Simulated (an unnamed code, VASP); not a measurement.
## One calculation of AlN, two programs

```
CELL_PARAMETERS angstrom
-1.65675 2.86957 0.00000
0.00000 0.00000 4.18746
4.97025 2.86957 0.00000
ATOMIC_POSITIONS crystal
Al 0.58997 0.75000 0.12060
Al 0.00000 0.75000 0.66667
Al 0.00000 0.25000 0.33333
Al 0.50000 0.25000 0.83333
N 0.50000 0.25000 0.16667
N 0.00000 0.25000 0.66667
N 0.00000 0.75000 0.33333
N 0.50000 0.75000 0.83333
```

Alike in both runs: task single point; functional PBE; k mesh 8 × 6 × 4; occupations gaussian, width 0.05 eV; no spin polarisation.

```csv
,VASP,unnamed code
version,VASP 6.6.1,unnamed code
potentials or method,"VASP PAW PBE potentials, release 64 (Al, N)","scalar-relativistic, plane waves, PAW"
plane-wave cutoff (eV),520,420
valence electrons in the cell,32,32
```

The unnamed code gave:

| Property | Result |
| --- | --- |
| gap on the k mesh at the Fermi level (eV) | 2.73 |
| least direct gap on the mesh (eV) | 2.73 |
| pressure (GPa) | 4.8 |
| traceless stress, the component that is largest in VASP (GPa) | 8.35 |
| rms of the force components (eV/Å) | 1.720 |

Problem. Which values does VASP return?

Solution. gap on the k mesh at the Fermi level (eV): 2.73; least direct gap on the mesh (eV): 2.73; pressure (GPa): 4.7; traceless stress, the component that is largest in VASP (GPa): 8.40; rms of the force components (eV/Å): 1.724.

Atom by atom the forces differ by 0.007 eV/Å (rms over components).

Run times:

|  | VASP | unnamed code |
| --- | --- | --- |
| wall time | not given | 11 s |
| run on | 1 core | 2 threads |
| processor | AMD EPYC 9R45 (Zen 5) | Arm Neoverse N1 |
| launch command | `mpirun -np 1 vasp_std > vasp.out` | `dft run input.yaml --threads 2 --pin off --max-ram 4096MiB --backend cpu --events-out ev --progress --plain --runs-dir out` |

Each run was timed once on a shared host, so it is rough. A run may also have computed things that aren't shown. The unnamed code was a development build.
